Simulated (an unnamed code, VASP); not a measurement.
## Zn in VASP and in the unnamed code

The input POSCAR:

```
Zn
1.0
    1.4671859615      0.8470802098      7.0908176894
   -1.4671859615      0.8470802098      7.0908176894
    0.0000000000     -1.6941604196      7.0908176894
Zn
3
Direct
    0.0000000000      0.0000000000      0.0000000000
    0.2222200000      0.2222200000      0.2222200000
    0.7777800000      0.7777800000      0.7777800000
```

File INCAR.step1:

```
SYSTEM = Zn
PREC = Accurate
ENCUT = 600
ISMEAR = 0
SIGMA = 0.1
LREAL = .False.
LASPH = .True.
NELM = 100
GGA = PE
ALGO = Normal
EDIFF = 1E-4
LWAVE = .True.
LCHARG = .False.
```

INCAR.step2

```
SYSTEM = Zn
PREC = Accurate
ENCUT = 600
EDIFF = 1E-6
ISMEAR = 0
SIGMA = 0.1
LREAL = .False.
LASPH = .True.
NELM = 100
ALGO = Normal
ISIF = 3
LWAVE = .False.
LCHARG = .False.
METAGGA = R2SCAN
LMIXTAU = .True.
IBRION = 2
NSW = 90
EDIFFG = -0.04
ISTART = 1
```

KPOINTS

```
regular mesh
0
Gamma
  6 6 6
  0 0 0
```

Input for the unnamed code:

```yaml
crystal:
  lattice:
    - [1.4671859615, 0.8470802098, 7.0908176894]
    - [-1.4671859615, 0.8470802098, 7.0908176894]
    - [0.0, -1.6941604196, 7.0908176894]
  atoms:
    - { symbol: Zn, position: [0.0, 0.0, 0.0] }
    - { symbol: Zn, position: [0.22222, 0.22222, 0.22222] }
    - { symbol: Zn, position: [0.77778, 0.77778, 0.77778] }
basis:
  ecutwfc: 500
kpoints:
  mp_grid: { grid: [6, 6, 6] }
hamiltonian:
  xc: r2scan
scf:
  occupations: { method: gaussian, width: 0.1 }
  lower_state_search: "off"
output:
  forces: true
  stress: true
  eigenvalues: true
relax:
  adjacent_minimum: "off"
  f_tol: 0.04
  max_steps: 70
  cell: { stress_tol: 0.4 }
```

Alike in both runs: task relaxation of cell and atoms; functional r2SCAN; k mesh 6 × 6 × 6; occupations gaussian, width 0.1 eV; no spin polarisation.

|  | VASP | unnamed code |
| --- | --- | --- |
| version | VASP 6.6.1 | unnamed code |
| potentials or method | VASP PAW PBE potentials, release 64 (Zn), cutoff 600 eV | scalar-relativistic, plane waves, PAW |
| valence electrons in the cell | 36 | 36 |

VASP gave:

| Item | Value |
| --- | --- |
| gap on the k mesh at the Fermi level, each at its own relaxed structure (eV) | none |
| relaxed volume (Å³/atom) | 14.33 |
| relaxed length of the cell vector where the two differ most in proportion (Å) | 6.386 |

Which values does the unnamed code return?

gap on the k mesh at the Fermi level, each at its own relaxed structure (eV): none; relaxed volume (Å³/atom): 14.27; relaxed length of the cell vector where the two differ most in proportion (Å): 6.370.

VASP's potentials were made for PBE, not for r2SCAN. A gap of «none» marks a metal or a gap that the smearing closes.

The k mesh is coarse, so the values compare programs but aren't converged. Noted on VASP's run: the volume moved by over 15 %.
